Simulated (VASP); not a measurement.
Wanted: the native input for a VASP 6.6.1 run.

| Quantity | Value |
| --- | --- |
| Task | single point |
| Functional | PBEsol |
| Potentials or basis | VASP PAW PBE potentials, release 64 (Ag) |
| Cutoff | 520 eV |
| k mesh | 20 × 20 × 20 |
| Occupations | gaussian, width 0.15 eV |
| Spin | no spin polarisation |
| Dipole correction | no |
| Further INCAR settings | ALGO = Fast; EDIFF = 1e-07; NBANDS = 12 |

The structure of Ag lies in POSCAR:

```
Ag
1.0
   -1.7384367000      1.7384367000      1.6970453500
    1.7384367000     -1.7384367000      1.6970453500
    1.7384367000      1.7384367000     -1.6970453500
Ag
1
Direct
    0.0000000000      0.0000000000      0.0000000000
```

This cell differs from its parent crystal: strain +0.050 along x and y, +0.025 along z.

The input as run:

INCAR

```
SYSTEM = Ag
PREC = Accurate ; ENCUT = 520
EDIFF = 1E-7 ; ISMEAR = 0
SIGMA = 0.15 ; LREAL = .False.
LASPH = .True. ; NELM = 60
ALGO = Fast ; ISIF = 2
LWAVE = .False. ; LCHARG = .True.
GGA = PS ; LELF = .True.
LVHAR = .True. ; NBANDS = 12
```

KPOINTS

```
regular mesh
0
Gamma
  20 20 20
  0 0 0
```

Potentials or basis: VASP PAW PBE potentials, release 64 (Ag).

Launch:

```bash
$ cat potpaw_PBE.64/Ag/POTCAR > POTCAR
$ mpirun -np 1 vasp_std > vasp.out
```

It gave:

| Property | Result |
| --- | --- |
| Pressure | -13.1 GPa |
| Band gap on the k mesh | zero (an odd number of electrons rules out a gap without spin polarisation) |

Caveat: the cell differs from its parent crystal (strain +0.050 along x and y, +0.025 along z); the cell stands under tension; the PAW data sets were made with another functional, which shifts forces and pressure a little.

Wall time 52 s on 1 thread of Intel(R) Xeon(R) 6975P-C (Granite Rapids), with other jobs on the host, peak memory 0.26 GiB.
